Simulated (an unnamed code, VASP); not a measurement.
## Two plane-wave programs on WSe2

The input POSCAR:

```
WSe2
1.0
    3.2647059310      0.0000000000      0.0000000000
   -1.6323529655      2.8273182722      0.0000000000
    0.0000000000      0.0000000000     31.2377754424
W Se
1 2
Direct
    0.3333333333      0.6666666667      0.2881127056
    0.6666666667      0.3333333333      0.3418586423
    0.6666666667      0.3333333333      0.2343667689
```

Contents of INCAR.step1:

```
PREC = Accurate ; ENCUT = 520
ISMEAR = 0 ; SIGMA = 0.01
LREAL = F ; LASPH = T
NELM = 60 ; LDIPOL = T
IDIPOL = 3 ; DIPOL = 0.5 0.5 0.288
NBANDS = 20 ; GGA = PE
ALGO = Normal ; EDIFF = 1E-4
LWAVE = T ; LCHARG = F
```

File INCAR.step2:

```
PREC = Accurate ; ENCUT = 520
EDIFF = 1E-7 ; ISMEAR = 0
SIGMA = 0.01 ; LREAL = F
LASPH = T ; NELM = 60
ALGO = Normal ; ISIF = 2
LWAVE = F ; LCHARG = F
LDIPOL = T ; IDIPOL = 3
DIPOL = 0.5 0.5 0.288 ; METAGGA = R2SCAN
LMIXTAU = T ; NBANDS = 20
ISTART = 1
```

Contents of KPOINTS:

```
Automatic mesh
0
Gamma
  12 12 1
```

Input for the unnamed code:

```yaml
crystal:
  lattice:
    - [3.264705931, 0.0, 0.0]
    - [-1.6323529655, 2.8273182722, 0.0]
    - [0.0, 0.0, 31.2377754424]
  atoms:
    - { symbol: W, position: [0.3333333333, 0.6666666667, 0.2881127056] }
    - { symbol: Se, position: [0.6666666667, 0.3333333333, 0.3418586423] }
    - { symbol: Se, position: [0.6666666667, 0.3333333333, 0.2343667689] }
  periodic: [true, true, false]
kpoints:
  mp_grid: { grid: [12, 12, 1] }
  band_path:
    path:
      - [0.0, 0.0, 0.0]
      - [0.5, 0.0, 0.0]
      - [0.3333333333, 0.3333333333, 0.0]
      - [0.174479, 0.174479, 0.0]
    npoints: 1
hamiltonian:
  xc: r2scan
scf:
  occupations: { method: fixed }
  n_extra_bands: 4
output:
  forces: true
  stress: true
  eigenvalues: true
```

Change from the starting cell: hydrostatic strain -1.5%.

Alike in both runs: task single point; functional r2SCAN; k mesh 12 × 12 × 1; no spin polarisation.

|  | VASP | unnamed code |
| --- | --- | --- |
| version | VASP 6.6.1 | unnamed code |
| potentials or method | VASP PAW PBE potentials, release 64 (W_sv, Se) | plane waves, PAW |
| plane-wave cutoff (eV) | 520 | 500 |
| occupations | gaussian, width 0.01 eV | fixed |
| valence electrons in the cell | 26 | 46 |

VASP gave:

| Item | Value |
| --- | --- |
| gap on the k mesh at the Fermi level (eV) | 1.82 |
| rms of the force components (eV/Å) | 0.023 |

Task: Estimate the unnamed code's values.

Result: gap on the k mesh at the Fermi level (eV): 1.82; rms of the force components (eV/Å): 0.000.

VASP's potentials were made for PBE, not for r2SCAN. Atom by atom the forces differ by 0.023 eV/Å (rms over components). VASP's potentials hold 26 valence electrons a cell and the unnamed code's 46, so a difference there can come from the potentials and not from the codes.

Spin-orbit coupling is off throughout.

How long it took:

|  | unnamed code | VASP |
| --- | --- | --- |
| wall time | 13 s | not given |
| run on | 2 threads | 1 core |
| processor | AMD EPYC 7R13 (Zen 3) | Intel Xeon 6975P-C (Granite Rapids) |
| launch command | `dft run input.yaml --threads 2 --pin off --max-ram 20275MiB --backend cpu --events-out ev --progress --plain --runs-dir out` | `mpirun -np 1 vasp_std > vasp.out` |

Each time is that of a single run on a host shared with other jobs, which can slow it. A time includes anything else that the run computed. The unnamed code was a development build. These times show the scale of the cost.
